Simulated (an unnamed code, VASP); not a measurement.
# Fe: VASP beside the unnamed code

INCAR

```
SYSTEM = Fe
ALGO     = Normal         ! electronic algorithm
EDIFF    = 1E-6           ! SCF threshold, eV
ENCUT    = 600            ! plane-wave cutoff, eV
GGA_COMPAT= .FALSE.      
ISIF     = 2              ! what is computed and relaxed
ISMEAR   = 1              ! smearing method
ISPIN    = 2              ! spin polarisation
LASPH    = .TRUE.         ! aspherical terms in the spheres
LCHARG   = .FALSE.        ! write CHGCAR
LMAXMIX  = 4              ! l up to which the mixer works
LORBIT   = 11             ! projections on sites
LREAL    = .FALSE.        ! projectors in reciprocal space
LWAVE    = .FALSE.        ! write WAVECAR
MAGMOM   = 1.988          ! initial moments
NBANDS   = 18             ! bands
NELM     = 200            ! most SCF steps
PREC     = Accurate       ! precision mode
SIGMA    = 1.0            ! smearing width, eV
```

Contents of KPOINTS:

```
k-points
0
G
  16 16 16
  0 0 0
```

The input POSCAR:

```
Fe
1.0
   -1.3745984210      1.3745984210      1.3745984210
    1.3745984210     -1.3745984210      1.3745984210
    1.3745984210      1.3745984210     -1.3745984210
Fe
1
Direct
    0.0000000000      0.0000000000      0.0000000000
```

Input for the unnamed code:

```yaml
crystal:
  lattice:
    - [-1.374598421, 1.374598421, 1.374598421]
    - [1.374598421, -1.374598421, 1.374598421]
    - [1.374598421, 1.374598421, -1.374598421]
  atoms:
    - { symbol: Fe, position: [0.0, 0.0, 0.0], spin: 1.988 }
hamiltonian:
  xc: lda
  pseudopotentials:
    kind: paw
    paw:
      Fe: "pseudopotentials/Fe.paw"
basis:
  ecutwfc: 420
  fft_grid_basis: typed
kpoints:
  mp_grid: { grid: [16, 16, 16], shift: [0, 0, 0] }
magnetization:
  spin_polarized: true
scf:
  occupations: { method: methfessel_paxton, width: 1.0 }
  lower_state_search: "off"
output:
  stress: true
```

Alike in both runs: task single point; functional LDA; k mesh 16 × 16 × 16; occupations methfessel-paxton of order 1, width 1 eV; collinear spin.

|  | VASP | unnamed code |
| --- | --- | --- |
| version | VASP 6.6.1 | unnamed code |
| potentials or method | VASP PAW LDA potentials, release 64 (Fe_sv), cutoff 600 eV | plane waves (420 eV) with PAW, scalar-relativistic |
| valence electrons in the cell | 16 | 16 |

VASP gave:

| Property | Result |
| --- | --- |
| pressure (GPa) | -6.7 |
| net moment per atom (μB) | 1.85 |
| size of the moment on the site where the two differ most (μB) | 1.83 |

**Question.** Estimate the unnamed code's values.

**Answer.** Pressure (GPa): -1.9; net moment per atom (μB): 1.93; size of the moment on the site where the two differ most (μB): 1.93.

LDA's correlation is that of Perdew and Zunger in VASP and of Perdew and Wang (1992) in the unnamed code. Site moments also hang on the region over which each program counts them. One of these differences is far larger than is usual between the two programs; its cause wasn't traced. The unnamed code's warnings: stability check not made.

How long it took:

- unnamed code: 2.3 s of wall time on 2 threads of an Arm Neoverse V1, started by `dft run input.yaml --threads 2 --pin off --max-ram 5120MiB --backend cpu --events-out ev --progress --plain --runs-dir out`.

Each run was timed once on a shared host, so it is rough. A run may also have computed things that aren't shown. The unnamed code was a development build. These times show the scale of the cost.
